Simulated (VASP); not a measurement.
## PbO2: relaxation of cell and atoms with PBE+D3(BJ)

Crystal: PbO2.

```
CELL_PARAMETERS angstrom
3.01308 -1.73816 -0.00618
3.01308 1.73816 -0.00618
-1.99829 0.00000 3.98123
ATOMIC_POSITIONS crystal
Pb 0.00000 0.00000 0.00000
O 0.75017 0.75017 0.25046
O 0.24983 0.24983 0.74954
```

```json
{
  "Program": "VASP 6.6.1",
  "Task": "relaxation of cell and atoms",
  "Functional": "PBE",
  "Dispersion": "D3(BJ)",
  "Potentials or basis": "VASP PAW PBE potentials, release 64 (Pb_d, O)",
  "Cutoff": "600 eV",
  "k mesh": "14 × 14 × 10",
  "Occupations": "gaussian, width 0.1 eV",
  "Spin": "no spin polarisation",
  "Dipole correction": "no",
  "Further INCAR settings": "ALGO = Normal; EDIFF = 1e-07; IBRION = 2; EDIFFG = -0.01; NSW = 80; ISIF = 3"
}
```

```json
{
  "Relaxed volume": "13.64 Å³/atom",
  "Relaxed cell": "a = 3.507 Å, b = 3.507 Å, c = 4.344 Å, α = 113.81°, β = 113.81°, γ = 59.98°",
  "Space group after relaxing (to 0.1 Å)": "R-3m (No. 166)",
  "Energy gained by relaxing": "0.7 meV/atom",
  "Ionic steps": "16",
  "Pressure after relaxing": "0.0 GPa",
  "Largest force after relaxing": "0.005 eV/Å",
  "Band gap on the k mesh": "zero (bands 13 and 14 overlap by 0.14 eV)",
  "Dispersion energy per atom": "-0.219 eV"
}
```

Forces on the atoms (eV/Å):
```
Pb   0.000  0.000  0.000
O    0.003  0.000  0.003
O   -0.003  0.000 -0.003
```

Step by step:
| step | energy change (eV) | largest force (eV/Å) | pressure (GPa) | volume (Å³) |
| --- | --- | --- | --- | --- |
| 1 | 0.0000 | 0.0228 | 0.05 | 41.66 |
| 2 | -0.0002 | 0.0076 | -0.18 | 41.68 |
| 3 | -0.0003 | 0.0207 | -0.57 | 41.73 |
| 4 | -0.0003 | 0.0113 | -0.44 | 41.71 |
| 5 | -0.0004 | 0.0112 | -0.41 | 41.69 |
| 6 | -0.0007 | 0.0122 | -0.35 | 41.61 |
| 7 | -0.0011 | 0.0149 | -0.23 | 41.47 |
| 8 | -0.0015 | 0.0228 | 0.03 | 41.17 |
| 9 | -0.0019 | 0.0074 | 0.06 | 41.08 |
| 10 | -0.0021 | 0.0169 | 0.10 | 40.97 |
| 11 | -0.0021 | 0.0155 | 0.09 | 40.98 |
| 12 | -0.0021 | 0.0129 | -0.05 | 40.99 |
| 13 | -0.0021 | 0.0133 | -0.15 | 41.01 |
| 14 | -0.0022 | 0.0045 | -0.10 | 40.97 |
| 15 | -0.0022 | 0.0060 | -0.07 | 40.96 |
| 16 | -0.0022 | 0.0045 | 0.01 | 40.93 |

Final structure:
```cif
data_structure
_symmetry_space_group_name_H-M 'P 1'
_symmetry_Int_Tables_number 1
_cell_length_a 3.5072
_cell_length_b 3.5072
_cell_length_c 4.3440
_cell_angle_alpha 113.812
_cell_angle_beta 113.812
_cell_angle_gamma 59.978
_cell_volume 40.93
loop_
_atom_site_label
_atom_site_type_symbol
_atom_site_fract_x
_atom_site_fract_y
_atom_site_fract_z
_atom_site_occupancy
Pb1 Pb 0.00000 0.00000 0.00000 1
O1 O 0.75109 0.75109 0.25343 1
O2 O 0.24891 0.24891 0.74657 1
```

Levels at points of the mesh, in eV from the Fermi level:
```csv
k point,band 10,band 11,band 12,band 13,band 14,band 15,band 16,band 17
"(0.00, 0.00, 0.00)",-1.53,-1.30,-1.29,-0.72,-0.21,5.05,8.98,8.99
"(0.50, 0.00, 0.00)",-2.94,-2.28,-1.30,-1.15,2.95,7.38,8.45,11.05
"(0.50, 0.50, 0.00)",-3.69,-0.70,-0.31,-0.09,2.24,5.95,9.86,9.99
"(0.00, 0.00, 0.50)",-2.14,-2.13,-0.91,-0.91,2.30,5.62,10.03,10.04
"(0.50, 0.00, 0.50)",-3.69,-0.69,-0.31,-0.09,2.24,5.95,9.86,9.99
"(0.50, 0.50, 0.50)",-2.93,-2.27,-1.30,-1.15,2.95,7.38,8.45,11.06
```

Run time: 110 min on 1 thread of Intel Xeon 8259CL, on a shared host, peak memory 0.58 GiB.

Caveat: semilocal functionals underestimate gaps, and a narrow one can read as zero; spin-orbit coupling is left out, which moves the levels of the heavy elements.
